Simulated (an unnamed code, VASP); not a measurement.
# Two plane-wave programs on PtF2

```
Pt F
1.0
     4.10582    0.00000    0.00000
    -2.05291    3.55575    0.00000
     0.00000    0.00000    4.52565
Pt F
2 4
Direct
  0.33333 0.66667 0.61363
  0.66667 0.33333 0.38637
  0.00000 0.00000 0.25123
  0.00000 0.00000 0.74877
  0.33333 0.66667 0.09341
  0.66667 0.33333 0.90659
```

Alike in both runs: functional PBE; k mesh 4 × 4 × 2; occupations gaussian, width 0.15 eV; no spin polarisation.

The unnamed code relaxed the structure, and its values are those at the end. VASP's run is a single point on that final structure, the one shown.

```csv
,VASP,unnamed code
version,VASP 6.6.1,unnamed code
potentials or method,"VASP PAW PBE potentials, release 64 (Pt, F)","scalar-relativistic, plane waves, PAW"
plane-wave cutoff (eV),600,420
valence electrons in the cell,48,64
```

```tsv
	VASP	unnamed code	unnamed code less VASP
gap on the k mesh at the Fermi level (eV)	none	none	-
pressure (GPa)	-0.4	0.1	+0.50
rms of the force components (eV/Å)	0.014	0.003	-0.0115
```

A gap of «none» marks a metal or a gap that the smearing closes. VASP's potentials hold 48 valence electrons a cell and the unnamed code's 64, so a difference there can come from the potentials and not from the codes.

The k mesh is coarse, so the values compare programs but aren't converged. Spin-orbit coupling is off throughout.

How long it took:

- unnamed code: 23 s of wall time on 1 thread of an Intel Xeon Platinum 8259CL (Skylake/Cascade Lake), started by `dft run input.yaml --threads 1 --pin off --max-ram 2560MiB --backend cpu --events-out ev --progress --plain --runs-dir out`.

Each run was timed once on a shared host, so it is rough. The unnamed code's time covers its whole relaxation, of 12 steps. The unnamed code was a development build. These times show the scale of the cost.
